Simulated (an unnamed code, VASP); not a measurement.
Two plane-wave programs on Si8N

INCAR

```
PREC = Accurate
ENCUT = 520
EDIFF = 1E-6
ISMEAR = 0
SIGMA = 0.15
LREAL = F
LASPH = T
NELM = 120
ALGO = Normal
ISIF = 2
LWAVE = F
LCHARG = F
GGA = CA
NBANDS = 28
GGA_COMPAT = F
```

The input KPOINTS:

```
Automatic mesh
0
Gamma
  6 6 6
```

POSCAR

```
Si8N
1.0
    4.6579848274      2.6892887940      1.8598059153
   -4.6579848274      2.6892887940      1.8598059153
    0.0000000000     -5.3785775880      1.8598059153
Si N
8 1
Direct
    0.0230623328      0.7214165780      0.5253456073
    0.9769376672      0.2785834220      0.4746543927
    0.7155045384      0.7155045384      0.7155045384
    0.2785834220      0.4746543927      0.9769376672
    0.4746543927      0.9769376672      0.2785834220
    0.7214165780      0.5253456073      0.0230623328
    0.2844954616      0.2844954616      0.2844954616
    0.5253456073      0.0230623328      0.7214165780
   -0.0785834220      0.1253456073     -1.1769376672
```

Input for the unnamed code:

```yaml
crystal:
  lattice:
    - [4.6579848274, 2.689288794, 1.8598059153]
    - [-4.6579848274, 2.689288794, 1.8598059153]
    - [0.0, -5.378577588, 1.8598059153]
  atoms:
    - { symbol: Si, position: [0.0230623328, 0.721416578, 0.5253456073] }
    - { symbol: Si, position: [0.9769376672, 0.278583422, 0.4746543927] }
    - { symbol: Si, position: [0.7155045384, 0.7155045384, 0.7155045384] }
    - { symbol: Si, position: [0.278583422, 0.4746543927, 0.9769376672] }
    - { symbol: Si, position: [0.4746543927, 0.9769376672, 0.278583422] }
    - { symbol: Si, position: [0.721416578, 0.5253456073, 0.0230623328] }
    - { symbol: Si, position: [0.2844954616, 0.2844954616, 0.2844954616] }
    - { symbol: Si, position: [0.5253456073, 0.0230623328, 0.721416578] }
    - { symbol: "N", position: [-0.078583422, 0.1253456073, -1.1769376672] }
basis:
  xc_grid: 3
kpoints:
  mp_grid: { grid: [6, 6, 6] }
hamiltonian:
  xc: lda
  pseudopotentials: { kind: paw, paw: { folder: soft_1 } }
scf:
  occupations: { method: gaussian, width: 0.15 }
output:
  forces: true
  eigenvalues: true
  stress: true
```

Alike in both runs: task single point; functional LDA; k mesh 6 × 6 × 6; occupations gaussian, width 0.15 eV; no spin polarisation.

```csv
,VASP,unnamed code
version,VASP 6.6.1,unnamed code
potentials or method,"VASP PAW LDA potentials, release 64 (Si, N)","scalar-relativistic, plane waves, PAW"
plane-wave cutoff (eV),520,420
valence electrons in the cell,37,37
```

```csv
,VASP,unnamed code,unnamed code less VASP
gap on the k mesh at the Fermi level (eV),none,none,-
pressure (GPa),2.5,2.4,-0.09
"traceless stress, the component that is largest in VASP (GPa)",5.28,5.29,+0.004
rms of the force components (eV/Å),0.566,0.569,+0.0028
```

The unnamed code warns that its potentials were made for another functional, while VASP's fit it. LDA's correlation is that of Perdew and Zunger in VASP and of Perdew and Wang (1992) in the unnamed code. Atom by atom the forces differ by 0.007 eV/Å (rms over components). A gap of «none» marks a metal or a gap that the smearing closes.

Run times:

- unnamed code: 10 s of wall time on 4 threads of an Arm Neoverse V2, started by `dft run input.yaml --threads 4 --pin off --max-ram 8192MiB --backend cpu --events-out ev --progress --plain --runs-dir out`.

Each run was timed once on a shared host, so it is rough. A time includes anything else that the run computed. The unnamed code was a development build.
